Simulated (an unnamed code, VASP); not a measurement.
## Os in VASP and in the unnamed code

INCAR

```
SYSTEM = Os
PREC = Accurate
ENCUT = 600
EDIFF = 1E-6
ISMEAR = 0
SIGMA = 0.1
LREAL = .FALSE.
LASPH = .TRUE.
NELM = 100
ALGO = Normal
ISIF = 3
LWAVE = .FALSE.
LCHARG = .FALSE.
GGA = PE
IBRION = 2
NSW = 90
EDIFFG = -0.04
```

The input KPOINTS:

```
regular mesh
0
G
  6 6 6
  0 0 0
```

Contents of POSCAR:

```
Os
1.0
    2.9902072023      0.0000000000      0.0000000000
    0.0000000000      2.9902072023      0.0000000000
    0.0000000000      0.0000000000      3.2982176775
Os
2
Direct
    0.0000000000      0.5000000000      0.3333300000
    0.5000000000      0.0000000000      0.6666700000
```

Input for the unnamed code:

```yaml
crystal:
  lattice:
    - [2.9902072023, 0.0, 0.0]
    - [0.0, 2.9902072023, 0.0]
    - [0.0, 0.0, 3.2982176775]
  atoms:
    - { symbol: Os, position: [0.0, 0.5, 0.33333] }
    - { symbol: Os, position: [0.5, 0.0, 0.66667] }
basis:
  ecutwfc: 420
kpoints:
  mp_grid: { grid: [6, 6, 6] }
hamiltonian:
  xc: pbe
scf:
  occupations: { method: gaussian, width: 0.1 }
  lower_state_search: "off"
output:
  forces: true
  stress: true
  eigenvalues: true
relax:
  adjacent_minimum: "off"
  f_tol: 0.04
  max_steps: 70
  cell: { stress_tol: 0.4 }
```

Alike in both runs: task relaxation of cell and atoms; functional PBE; k mesh 6 × 6 × 6; occupations gaussian, width 0.1 eV; no spin polarisation.

```csv
,VASP,unnamed code
version,VASP 6.6.1,unnamed code
potentials or method,"VASP PAW PBE potentials, release 64 (Os)","scalar-relativistic, plane waves, PAW"
plane-wave cutoff (eV),600,420
valence electrons in the cell,16,32
```

|  | VASP | unnamed code | unnamed code less VASP |
| --- | --- | --- | --- |
| gap on the k mesh at the Fermi level, each at its own relaxed structure (eV) | none | none | - |
| relaxed volume (Å³/atom) | 14.34 | 14.34 | +0.001 |
| relaxed length of the cell vector where the two differ most in proportion (Å) | 3.825 | 3.825 | +0.0002 |

A gap of «none» marks a metal or a gap that the smearing closes. VASP's potentials hold 16 valence electrons a cell and the unnamed code's 32, so a difference there can come from the potentials and not from the codes.

Spin-orbit coupling is off throughout.
